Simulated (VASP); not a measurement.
CoPdO2: single point with PBE

CoPdO2:

```
Co Pd O
1.0
     1.38948    2.40666    0.00000
    -4.16845    2.40666    0.00000
     0.00000   -1.60444    6.44290
Co Pd O
2 2 4
Direct
  0.50000 0.50000 0.00000
  0.00000 0.00000 0.00000
  0.75000 0.25000 0.50000
  0.25000 0.75000 0.50000
  0.07756 0.35919 0.15512
  0.57756 0.85919 0.15512
  0.42244 0.14081 0.84488
  0.92244 0.64081 0.84488
```

| Property | Result |
| --- | --- |
| Program | VASP 6.6.1 |
| Task | single point |
| Functional | PBE |
| Potentials or basis | VASP PAW PBE potentials, release 64 (Co, Pd, O) |
| Cutoff | 520 eV |
| k mesh | 8 × 4 × 8 |
| Occupations | gaussian, width 0.2 eV |
| Spin | collinear spin, ferromagnetic start |
| Starting moments | [0.24, 0.24, 0.0, 0.0, 0.0, 0.0, 0.0, 0.0] μB |

The pressure is 0.1 GPa. The largest force is 0.075 eV/Å and the band gap on the k mesh is zero (filled and empty bands overlap). The net moment is 0.00 μB per cell and the valence electrons inside the program's atomic spheres are Co 8.46; Pd 9.09; O 4.95.

Forces on the atoms (eV/Å):
```
Co   0.000  0.000  0.000
Co   0.000  0.000  0.000
Pd   0.000  0.000  0.000
Pd   0.000  0.000  0.000
O   -0.003  0.002  0.075
O   -0.003  0.002  0.075
O    0.003 -0.002 -0.075
O    0.003 -0.002 -0.075
```

Stress tensor (GPa, compression positive):
```
 0.26  0.02  0.00
 0.02  0.29  0.00
 0.00  0.00 -0.28
```

Levels at points of the mesh, in eV from the Fermi level:
Spin up:
```
           k point  band 29  band 30  band 31  band 32  band 33  band 34
(0.00, 0.00, 0.00)    -0.25    -0.24    -0.13     0.48     1.04     1.69
(0.50, 0.00, 0.00)    -0.46    -0.46     0.09     0.09     1.70     1.70
(0.00, 0.50, 0.00)    -0.35    -0.35    -0.24    -0.24     0.79     0.79
(0.50, 0.50, 0.00)    -0.13    -0.09     0.47     0.48     1.69     2.15
(0.00, 0.00, 0.50)    -0.18    -0.18    -0.09     0.47     1.71     2.15
(0.00, 0.50, 0.50)    -0.39    -0.39    -0.07    -0.07     0.73     0.73
```
Spin down:
| k point | band 27 | band 28 | band 29 | band 30 | band 31 | band 32 | band 33 | band 34 | band 35 | band 36 |
| --- | --- | --- | --- | --- | --- | --- | --- | --- | --- | --- |
| (0.00, 0.00, 0.00) | -0.54 | -0.36 | -0.24 | -0.24 | -0.13 | 0.48 | 1.04 | 1.69 | 2.24 | 2.39 |
| (0.50, 0.00, 0.00) | -0.60 | -0.60 | -0.46 | -0.46 | 0.09 | 0.09 | 1.70 | 1.70 | 1.94 | 1.94 |
| (0.00, 0.50, 0.00) | -0.64 | -0.64 | -0.35 | -0.35 | -0.24 | -0.24 | 0.79 | 0.79 | 2.16 | 2.16 |
| (0.50, 0.50, 0.00) | -0.54 | -0.36 | -0.12 | -0.09 | 0.47 | 0.48 | 1.69 | 2.15 | 2.24 | 2.33 |
| (0.00, 0.00, 0.50) | -0.57 | -0.18 | -0.18 | -0.18 | -0.09 | 0.48 | 1.71 | 2.15 | 2.33 | 2.34 |
| (0.00, 0.50, 0.50) | -0.50 | -0.50 | -0.39 | -0.39 | -0.07 | -0.07 | 0.73 | 0.73 | 2.19 | 2.19 |

Run time: 23 min on 1 thread of Oxide Virtual Turin-like Processor, on a shared host, peak memory 0.52 GiB.

Caveat: semilocal functionals often make such compounds metallic where correlation or magnetic order opens a gap, which also shifts bond lengths. With open d or f shells a metallic result of PBE can be an artefact of self-interaction; +U or a hybrid may open a gap.
